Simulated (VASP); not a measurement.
# BaF2 (Fm-3m) in VASP: relaxation of cell and atoms with PBE

Aim: the relaxation of cell and atoms of BaF2 with PBE.

Everything below comes from runs of VASP 6.6.1. Logs are shortened: lines on timing, memory, paths and dates and some standing lists are left out, and cuts for length are marked.

### 1 The cell of the first run

Symmetry: Fm-3m, No. 225, cubic system. Conventional cell: a = 6.226 Å, b = 6.226 Å, c = 6.226 Å, α = 90.00°, β = 90.00°, γ = 90.00°. Ba (site symmetry m-3m) has 8 F at 2.70 Å within 3.6 Å. F (site symmetry -43m) has 4 Ba at 2.70 Å and 6 F at 3.11 Å within 3.6 Å.

### 2 Relaxation of cell and atoms, PBE

File INCAR:

```
SYSTEM = BaF2
PREC     = Accurate       ! precision mode
ENCUT    = 1350           ! plane-wave cutoff, eV
EDIFF    = 1E-7           ! SCF threshold, eV
ISMEAR   = 0              ! smearing method
SIGMA    = 0.02           ! smearing width, eV
LREAL    = .FALSE.        ! projectors in reciprocal space
LASPH    = .TRUE.         ! aspherical terms in the spheres
NELM     = 120            ! most SCF steps
ALGO     = Normal         ! electronic algorithm
ISIF     = 3              ! what is computed and relaxed
LWAVE    = .FALSE.        ! write WAVECAR
LCHARG   = .FALSE.        ! write CHGCAR
GGA      = PE             ! functional
IBRION   = 2              ! ionic algorithm
NSW      = 100            ! ionic steps
EDIFFG   = -0.005         ! ionic threshold
GGA_COMPAT= .FALSE.      
NELMIN   = 4
```

File KPOINTS:

```
Automatic mesh
0
G
  6 6 6
  0 0 0
```

File POSCAR:

```
BaF2
1.0
    0.0000000000      3.1128654085      3.1128654085
    3.1128654085      0.0000000000      3.1128654085
    3.1128654085      3.1128654085      0.0000000000
Ba F
1 2
Direct
    0.0000000000      0.0000000000      0.0000000000
    0.2500000000      0.2500000000      0.2500000000
    0.7500000000      0.7500000000      0.7500000000
```

Potentials or basis: VASP PAW PBE potentials, release 64 (Ba_sv, F_h).

Run with:

```bash
cat potpaw_PBE.64/Ba_sv/POTCAR potpaw_PBE.64/F_h/POTCAR > POTCAR
mpirun -np 1 vasp_std > vasp.out
```

OUTCAR:

```text
SYSTEM = BaF2
   PREC = Accurate
   ENCUT = 1350
   EDIFF = 1E-7
   ISMEAR = 0
   LREAL = .FALSE.
   LASPH = .TRUE.
   NELM = 120
   ISIF = 3
   GGA = PE
   IBRION = 2
   NSW = 100
   EDIFFG = -0.005
   NELMIN = 4

 ion  position               nearest neighbor table
   1  0.000  0.000  0.000-   3 2.70   3 2.70   3 2.70   2 2.70   3 2.70   2 2.70   2 2.70   2 2.70

   2  0.250  0.250  0.250-   1 2.70   1 2.70   1 2.70   1 2.70
   3  0.750  0.750  0.750-   1 2.70   1 2.70   1 2.70   1 2.70

  LATTYP: Found a face centered cubic cell.
 ALAT       =     6.2257308170

  Lattice vectors:

 A1 = (   0.0000000000,   3.1128654085,   3.1128654085)
 A2 = (   3.1128654085,   0.0000000000,   3.1128654085)
 A3 = (   3.1128654085,   3.1128654085,   0.0000000000)

Analysis of symmetry for initial positions (statically):
=====================================================================
 Subroutine PRICEL returns:
 Original cell was already a primitive cell.

 Routine SETGRP: Setting up the symmetry group for a
 face centered cubic supercell.

 Subroutine GETGRP returns: Found 48 space group operations
 (whereof 48 operations were pure point group operations)
 out of a pool of 48 trial point group operations.

The static configuration has the point symmetry O_h .

Analysis of symmetry for dynamics (positions and initial velocities):
=====================================================================
 Subroutine PRICEL returns:
 Original cell was already a primitive cell.

 Routine SETGRP: Setting up the symmetry group for a
 face centered cubic supercell.

 Subroutine GETGRP returns: Found 48 space group operations
 (whereof 48 operations were pure point group operations)
 out of a pool of 48 trial point group operations.

The dynamic configuration has the point symmetry O_h .

 Subroutine INISYM returns: Found 48 space group operations
 (whereof 48 operations are pure point group operations),
 and found     1 'primitive' translations

----------------------------------------------------------------------------------------

                                     Primitive cell

  volume of cell :      60.3269

  direct lattice vectors                    reciprocal lattice vectors
     0.000000000  3.112865408  3.112865408    -0.160623713  0.160623713  0.160623713
     3.112865408  0.000000000  3.112865408     0.160623713 -0.160623713  0.160623713
     3.112865408  3.112865408  0.000000000     0.160623713  0.160623713 -0.160623713

  length of vectors
     4.402256479  4.402256479  4.402256479     0.278208432  0.278208432  0.278208432

  position of ions in fractional coordinates (direct lattice)
     0.000000000  0.000000000  0.000000000
     0.250000000  0.250000000  0.250000000
     0.750000000  0.750000000  0.750000000

  ion indices of the primitive-cell ions
   primitive index   ion index
                 1           1
                 2           2
                 3           3

----------------------------------------------------------------------------------------

 KPOINTS: Automatic mesh

Automatic generation of k-mesh.
 Grid dimensions read from file:
 generate k-points for:    6    6    6

 Generating k-lattice:

  Cartesian coordinates                     Fractional coordinates (reciprocal lattice)
    -0.026770619  0.026770619  0.026770619     0.166666667  0.000000000  0.000000000
     0.026770619 -0.026770619  0.026770619     0.000000000  0.166666667  0.000000000
     0.026770619  0.026770619 -0.026770619     0.000000000  0.000000000  0.166666667

  Length of vectors
     0.046368072  0.046368072  0.046368072

  Shift w.r.t. Gamma in fractional coordinates (k-lattice)
     0.000000000  0.000000000  0.000000000

 Subroutine IBZKPT returns following result:
 ===========================================

 Found     16 irreducible k-points:

 Following reciprocal coordinates:
            Coordinates               Weight
  0.000000  0.000000  0.000000      1.000000
  0.166667  0.000000  0.000000      8.000000
  0.333333  0.000000  0.000000      8.000000
  0.500000  0.000000  0.000000      4.000000
  0.166667  0.166667  0.000000      6.000000
  0.333333  0.166667  0.000000     24.000000
[... 8 lines left out ...]
 -0.333333  0.333333  0.166667     24.000000
 -0.333333  0.500000  0.166667     12.000000
   k-points           NKPTS =     16   k-points in BZ     NKDIM =     16   number of bands    NBANDS=     16
   number of dos      NEDOS =    301   number of ions     NIONS =      3
   total plane-waves  NPLWV = 157464
   dimension x,y,z NGX =    54 NGY =   54 NGZ =   54
   dimension x,y,z NGXF=   108 NGYF=  108 NGZF=  108
   ions per type =               1   2
   NGX,Y,Z   is equivalent  to a cutoff of  20.39, 20.39, 20.39 a.u.
   NGXF,Y,Z  is equivalent  to a cutoff of  40.78, 40.78, 40.78 a.u.
 SYSTEM =  BaF2
   PREC   = accura    normal or accurate (medium, high low for compatibility)
   ISTART =      0    job   : 0-new  1-cont  2-samecut
   ICHARG =      2    charge: 1-file 2-atom 10-const
   ISPIN  =      1    spin polarized calculation?
   LNONCOLLINEAR =      F non collinear calculations
   LSORBIT =      F    spin-orbit coupling
   LASPH  =      T    aspherical Exc in radial PAW
   ENCUT  = 1350.0 eV  99.22 Ry    9.96 a.u.  13.19 13.19 13.19*2*pi/ulx,y,z
   NELM   =    120;   NELMIN=  4; NELMDL= -5     # of ELM steps
   EDIFF  = 0.1E-06   stopping-criterion for ELM
   LREAL  =      F    real-space projection
   EDIFFG = -.5E-02   stopping-criterion for IOM
   NSW    =    100    number of steps for IOM
   IBRION =      2    ionic relax: 0-MD 1-quasi-New 2-CG
   NFREE  =      1    steps in history (QN), initial steepest desc. (CG)
   ISIF   =      3    stress and relaxation
   ISYM   =      2    0-nonsym 1-usesym 2-fastsym
   POTIM  = 0.5000    time-step for ionic-motion
   TEBEG  =    0.0;   TEEND  =   0.0 temperature during run
   PSTRESS=    0.0 pullay stress
   NELECT =      24.0000    total number of electrons
   NUPDOWN=      -1.0000    fix difference up-down
   EMIN   =  10.00;   EMAX   =-10.00  energy-range for DOS
   EFERMI =   0.00;   METHOD = LEGACY
   ISMEAR =     0;   SIGMA  =   0.02  broadening in eV -4-tet -1-fermi 0-gaus
   EFERMI_NEDOS =   21; number of points for ismear=-14 and -15
   IALGO  =     38    algorithm
   IMIX   =      4    mixing-type and parameters
     AMIX     =   0.40;   BMIX     =  1.00
     AMIX_MAG =   1.60;   BMIX_MAG =  1.00
  volume/ion in A,a.u.               =      20.11       135.70
  Fermi-wavevector in a.u.,A,eV,Ry     =   1.204042  2.275309 19.724593  1.449717
  Thomas-Fermi vector in A             =   2.339778
   LORBIT       =      0    0 simple, 1 ext, 2 COOP (PROOUT), +10 PAW based schemes
   GGA     = PE    functional components
   LHFCALC =     F    Hartree Fock is set to
   AEXX    =    0.0000 exact exchange contribution
   IVDW    =     0    specifies the selected vdW correction
   LEPSILON=     F    determine dielectric tensor
   LRPA    =     F    only Hartree local field effects (RPA)
 conjugate gradient relaxation of ions
 non-spin polarized calculation
 Gauss-broadening in eV      SIGMA  =   0.02
  energy-cutoff  :     1350.00
  volume of cell :       60.33
 maximum number of plane-waves:      6855
 NGX is ok and might be reduce to    54

--------------------------------------- Ionic step        1  -------------------------------------------

 number of electron      23.9999998 magnetization

 Free energy of the ion-electron system (eV)
  ---------------------------------------------------
  ext. energy  EPLUGINS =         0.00000000
  ---------------------------------------------------
  free energy    TOTEN  =       -17.13441289 eV

  energy without entropy =      -17.13441289  energy(sigma->0) =      -17.13441289

------------------------ aborting loop because EDIFF is reached ----------------------------------------

  FORCE on cell =-STRESS in cart. coord.  units (eV):
  Direction    XX          YY          ZZ          XY          YZ          ZX
  --------------------------------------------------------------------------------------
  -------------------------------------------------------------------------------------
  Total        0.5468148      0.5468148      0.5468148      0.0000000     -0.0000000      0.0000000
  in kB       14.5224470     14.5224470     14.5224470      0.0000000     -0.0000000      0.0000000
  external PRESSURE =      14.5224470 kB  Pullay stress =       0.0000000 kB

 VOLUME and BASIS-vectors are now :
 -----------------------------------------------------------------------------
  energy-cutoff  :     1350.00
  volume of cell :       60.33
      direct lattice vectors                 reciprocal lattice vectors
     0.000000000  3.112865408  3.112865408    -0.160623713  0.160623713  0.160623713
     3.112865408  0.000000000  3.112865408     0.160623713 -0.160623713  0.160623713
     3.112865408  3.112865408  0.000000000     0.160623713  0.160623713 -0.160623713
[... 38 lines left out ...]
 POSITION                                       TOTAL-FORCE (eV/Angst)
 -----------------------------------------------------------------------------------
      3.14024     -0.00000      3.14024         0.000000      0.000000     -0.000000
      1.57012      1.57012      1.57012         0.000000     -0.000000     -0.000000
      4.71036      4.71036      4.71036        -0.000000      0.000000      0.000000
 -----------------------------------------------------------------------------------
    total drift:                                0.000000      0.000000      0.000000

  FREE ENERGIE OF THE ION-ELECTRON SYSTEM (eV)
  ---------------------------------------------------
  free  energy   TOTEN  =       -17.1411636416 eV

  energy  without entropy=      -17.1411636416  energy(sigma->0) =      -17.14116364

--------------------------------------- Ionic step        3  -------------------------------------------

 number of electron      23.9999999 magnetization

 Free energy of the ion-electron system (eV)
  ---------------------------------------------------
  ext. energy  EPLUGINS =         0.00000000
  ---------------------------------------------------
  free energy    TOTEN  =       -17.14117328 eV

  energy without entropy =      -17.14117328  energy(sigma->0) =      -17.14117328

 E-fermi :  -1.8043     XC(G=0):  -8.5297

 val. band max:       -1.9473584477   @ k =  -0.1667   0.1667   0.0000
 cond. band min:       4.6685385402   @ k =   0.0000   0.0000   0.0000
 fundamental gap:      6.6158969879
 Fermi energy:        -1.8043093843

 k-point     1 :       0.0000    0.0000    0.0000
  band No.  band energies     occupation
      1     -25.1383      2.00000
      2     -20.8158      2.00000
      3     -20.8104      2.00000
      4     -10.0265      2.00000
      5     -10.0265      2.00000
      6     -10.0265      2.00000
[... 8 lines left out ...]
     15       7.1046      0.00000
     16       9.1536      0.00000
[... 305 lines left out ...]
 POSITION                                       TOTAL-FORCE (eV/Angst)
 -----------------------------------------------------------------------------------
      0.00000      0.00000      0.00000        -0.000000     -0.000000     -0.000000
      1.56938      1.56938      1.56938        -0.000000      0.000000      0.000000
      4.70813      4.70813      4.70813         0.000000     -0.000000      0.000000
 -----------------------------------------------------------------------------------
    total drift:                                0.000000      0.000000      0.000000

  FREE ENERGIE OF THE ION-ELECTRON SYSTEM (eV)
  ---------------------------------------------------
  free  energy   TOTEN  =       -17.1411732760 eV

  energy  without entropy=      -17.1411732760  energy(sigma->0) =      -17.14117328

 reached required accuracy - stopping structural energy minimisation
```

Wall time 3.8 min (1 thread of Intel Xeon Platinum 8375C at 2.90GHz (Ice Lake), shared host); peak memory 0.46 GiB.

Results:

| Property | Result |
| --- | --- |
| Free energy | -17.1412 eV |
| Relaxed volume | 20.61 Å³/atom |
| Relaxed cell | a = 4.439 Å, b = 4.439 Å, c = 4.439 Å, α = 60.00°, β = 60.00°, γ = 60.00° |
| Space group after relaxing (to 0.1 Å) | Fm-3m (No. 225) |
| Energy gained by relaxing | 2.3 meV/atom |
| Ionic steps | 3 |
| Pressure after relaxing | 0.0 GPa |
| Band gap on the k mesh | 6.62 eV (least direct gap 6.67 eV) |

Step by step:
```csv
step,energy change (eV),largest force (eV/Å),pressure (GPa),volume (Å³)
1,0.0000,0.0000,1.45,60.33
2,-0.0068,0.0000,-0.08,61.93
3,-0.0068,0.0000,0.00,61.84
```

Final structure:
```cif
data_structure
_symmetry_space_group_name_H-M 'P 1'
_symmetry_Int_Tables_number 1
_cell_length_a 4.4389
_cell_length_b 4.4389
_cell_length_c 4.4389
_cell_angle_alpha 60.000
_cell_angle_beta 60.000
_cell_angle_gamma 60.000
_cell_volume 61.84
loop_
_atom_site_label
_atom_site_type_symbol
_atom_site_fract_x
_atom_site_fract_y
_atom_site_fract_z
_atom_site_occupancy
Ba1 Ba 0.00000 0.00000 0.00000 1
F1 F 0.25000 0.25000 0.25000 1
F2 F 0.75000 0.75000 0.75000 1
```

Caveat: spin-orbit coupling is left out, which moves the levels of the heavy elements.
